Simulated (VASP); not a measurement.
# CoO (Pm-3m) in VASP: a series of runs, part 2 of 3

VASP 6.6.1. Earlier steps stand in the parts before.

### 3 Single point, PBE

INCAR reads:

```
SYSTEM = CoO
  PREC = Accurate
  ENCUT = 520
  EDIFF = 1E-6
  ISMEAR = 0
  SIGMA = 0.1
  LREAL = .False.
  LASPH = .True.
  NELM = 60
  ALGO = Normal
  ISIF = 2
  LWAVE = .False.
  LCHARG = .False.
  GGA = PE
  NBANDS = 14
```

KPOINTS reads:

```
Automatic mesh
0
Gamma
  16 16 16
  0 0 0
```

POSCAR reads:

```
CoO
1.0
    2.6161540064      0.0000000000      0.0000000000
    0.0000000000      2.6161540064      0.0000000000
    0.0000000000      0.0000000000      2.6161540064
Co O
1 1
Direct
    0.0000000000      0.0000000000      0.0000000000
    0.5000000000      0.5000000000      0.5000000000
```

Potentials or basis: VASP PAW PBE potentials, release 64 (Co, O).

Run with:

```
cat potpaw_PBE.64/Co/POTCAR potpaw_PBE.64/O/POTCAR > POTCAR
mpirun -np 1 vasp_std > vasp.out
```

OUTCAR:

```text
SYSTEM = CoO
   PREC = Accurate
   ENCUT = 520
   EDIFF = 1E-6
   ISMEAR = 0
   LREAL = .False.
   LASPH = .True.
   NELM = 60
   ISIF = 2
   GGA = PE

 ion  position               nearest neighbor table
   1  0.000  0.000  0.000-   2 2.27   2 2.27   2 2.27   2 2.27   2 2.27   2 2.27   2 2.27   2 2.27

   2  0.500  0.500  0.500-   1 2.27   1 2.27   1 2.27   1 2.27   1 2.27   1 2.27   1 2.27   1 2.27

  LATTYP: Found a simple cubic cell.
 ALAT       =     2.6161540064

  Lattice vectors:

 A1 = (   2.6161540064,   0.0000000000,   0.0000000000)
 A2 = (   0.0000000000,   2.6161540064,   0.0000000000)
 A3 = (   0.0000000000,   0.0000000000,   2.6161540064)

Analysis of symmetry for initial positions (statically):
=====================================================================
 Subroutine PRICEL returns:
 Original cell was already a primitive cell.

 Routine SETGRP: Setting up the symmetry group for a
 simple cubic supercell.

 Subroutine GETGRP returns: Found 48 space group operations
 (whereof 48 operations were pure point group operations)
 out of a pool of 48 trial point group operations.

The static configuration has the point symmetry O_h .

Analysis of symmetry for dynamics (positions and initial velocities):
=====================================================================
 Subroutine PRICEL returns:
 Original cell was already a primitive cell.

 Routine SETGRP: Setting up the symmetry group for a
 simple cubic supercell.

 Subroutine GETGRP returns: Found 48 space group operations
 (whereof 48 operations were pure point group operations)
 out of a pool of 48 trial point group operations.

The dynamic configuration has the point symmetry O_h .

 Subroutine INISYM returns: Found 48 space group operations
 (whereof 48 operations are pure point group operations),
 and found     1 'primitive' translations

----------------------------------------------------------------------------------------

[... 121 lines left out ...]
   LEPSILON=     F    determine dielectric tensor
   LRPA    =     F    only Hartree local field effects (RPA)
 non-spin polarized calculation
 Gauss-broadening in eV      SIGMA  =   0.10
  energy-cutoff  :      520.00
  volume of cell :       17.91
 maximum number of plane-waves:       500
 NGX is ok and might be reduce to    20
   NGX =  9   NGY =  9   NGZ =  9

 number of electron      14.9999995 magnetization

 Free energy of the ion-electron system (eV)
  ---------------------------------------------------
  ext. energy  EPLUGINS =         0.00000000
  ---------------------------------------------------
  free energy    TOTEN  =       -11.83126347 eV

  energy without entropy =      -11.80824736  energy(sigma->0) =      -11.81975542

 E-fermi :   8.4675     XC(G=0): -13.0254

 val. band max:        8.4506472365   @ k =   0.5000   0.2500   0.0625
 cond. band min:       8.4692412775   @ k =   0.5000   0.1250   0.1250
 fundamental gap:      0.0185940409
 Fermi energy:         8.4675430916

 k-point     1 :       0.0000    0.0000    0.0000
  band No.  band energies     occupation
      1     -11.8971      2.00000
      2       5.6059      2.00000
      3       5.6059      2.00000
      4       5.6059      2.00000
      5       5.6904      2.00000
      6       5.6904      2.00000
      7       8.0795      2.00000
      8       8.0795      2.00000
      9       8.0795      2.00000
     10       9.5694      0.00000
     11      24.4153      0.00000
     12      24.4153      0.00000
     13      28.9105      0.00000
     14      28.9105      0.00000
[... 377 lines left out ...]
      1     -10.5978      2.00000
      2       0.3223      2.00000
      3       4.3889      2.00000
      4       4.8998      2.00000
      5       6.1992      2.00000
      6       8.0519      2.00000
      7       8.4174      1.52140
      8       8.7479      0.00007
      9       9.0928      0.00000
     10      15.7765      0.00000
     11      16.5986      0.00000
     12      24.8315      0.00000
     13      25.5224      0.00000
     14      27.1777      0.00000

 [... further k-points ...]

------------------------ aborting loop because EDIFF is reached ----------------------------------------

  FORCE on cell =-STRESS in cart. coord.  units (eV):
  Direction    XX          YY          ZZ          XY          YZ          ZX
  --------------------------------------------------------------------------------------
  -------------------------------------------------------------------------------------
  Total       -1.5819019     -1.5819019     -1.5819019     -0.0000000     -0.0000000     -0.0000000
  in kB     -141.5468508   -141.5468508   -141.5468508     -0.0000000     -0.0000000     -0.0000000
  external PRESSURE =    -141.5468508 kB  Pullay stress =       0.0000000 kB

 VOLUME and BASIS-vectors are now :
 -----------------------------------------------------------------------------
  energy-cutoff  :      520.00
  volume of cell :       17.91
      direct lattice vectors                 reciprocal lattice vectors
     2.616154006  0.000000000  0.000000000     0.382240494  0.000000000  0.000000000
     0.000000000  2.616154006  0.000000000     0.000000000  0.382240494  0.000000000
     0.000000000  0.000000000  2.616154006     0.000000000  0.000000000  0.382240494

 POSITION                                       TOTAL-FORCE (eV/Angst)
 -----------------------------------------------------------------------------------
      0.00000      0.00000      0.00000         0.000000      0.000000      0.000000
      1.30808      1.30808      1.30808         0.000000      0.000000      0.000000
 -----------------------------------------------------------------------------------
    total drift:                                0.000000      0.000000      0.000000

  FREE ENERGIE OF THE ION-ELECTRON SYSTEM (eV)
  ---------------------------------------------------
  free  energy   TOTEN  =       -11.8312634674 eV

  energy  without entropy=      -11.8082473646  energy(sigma->0) =      -11.81975542
```

OSZICAR:

```text
N       E                     dE             d eps       ncg     rms          rms(c)
DAV:   1     0.782179670612E+02    0.78218E+02   -0.69698E+03  4732   0.126E+03
DAV:   2    -0.966948588271E+01   -0.87887E+02   -0.76600E+02  5070   0.257E+02
DAV:   3    -0.142827115011E+02   -0.46132E+01   -0.44479E+01  5298   0.656E+01
DAV:   4    -0.143359718461E+02   -0.53260E-01   -0.53217E-01  5500   0.690E+00
DAV:   5    -0.143375300022E+02   -0.15582E-02   -0.15581E-02  5396   0.120E+00    0.121E+01
DAV:   6    -0.164851905046E+02   -0.21477E+01   -0.28704E+01  5798   0.779E+01    0.236E+01
DAV:   7    -0.121052809945E+02    0.43799E+01   -0.23357E+01  5866   0.780E+01    0.465E+00
DAV:   8    -0.118336167308E+02    0.27166E+00   -0.83972E-01  6250   0.149E+01    0.123E+00
DAV:   9    -0.118338711580E+02   -0.25443E-03   -0.42769E-02  5802   0.215E+00    0.524E-01
DAV:  10    -0.118316516013E+02    0.22196E-02   -0.10788E-02  5984   0.198E+00    0.177E-01
DAV:  11    -0.118313710440E+02    0.28056E-03   -0.62456E-04  5810   0.313E-01    0.105E-01
DAV:  12    -0.118313015532E+02    0.69491E-04   -0.23698E-04  5442   0.159E-01    0.471E-02
DAV:  13    -0.118312649296E+02    0.36624E-04   -0.10001E-04  5826   0.191E-01    0.178E-02
DAV:  14    -0.118312634794E+02    0.14501E-05   -0.73628E-06  5914   0.324E-02    0.414E-03
DAV:  15    -0.118312634674E+02    0.12048E-07   -0.96545E-07  2424   0.173E-02
   1 F= -.11831263E+02 E0= -.11819755E+02  d E =-.230161E-01
```

Run time: 16 s. Hardware: 1 thread of Intel Xeon 6975P-C (Granite Rapids), shared host; peak memory 0.16 GiB.

What came out:

| Quantity | Value |
| --- | --- |
| Free energy | -11.8313 eV |
| Pressure | -14.2 GPa |
| Band gap on the k mesh | zero (an odd number of electrons rules out a gap without spin polarisation) |

Levels at points of the mesh, in eV from the Fermi level:
| k point | band 4 | band 5 | band 6 | band 7 | band 8 | band 9 | band 10 | band 11 |
| --- | --- | --- | --- | --- | --- | --- | --- | --- |
| (0.00, 0.00, 0.00) | -2.86 | -2.78 | -2.78 | -0.39 | -0.39 | -0.39 | 1.10 | 15.95 |
| (0.50, 0.00, 0.00) | -3.72 | -2.38 | -0.30 | -0.03 | 0.79 | 0.79 | 6.50 | 8.43 |
| (0.50, 0.50, 0.00) | -2.37 | -1.99 | -1.24 | -1.04 | -1.04 | 0.21 | 6.57 | 11.44 |
| (0.50, 0.50, 0.50) | -6.70 | 0.25 | 0.25 | 1.09 | 1.09 | 1.09 | 7.24 | 7.24 |

Caveat: the cell stands under tension; an odd number of electrons without spin polarisation forces a metal; a magnetic or distorted state may lie lower; the run has no spin polarisation; semilocal functionals often make such compounds metallic where correlation or magnetic order opens a gap, which also shifts bond lengths. With open d or f shells a metallic result of PBE can be an artefact of self-interaction; +U or a hybrid may open a gap.

[end of part 2 of 3]
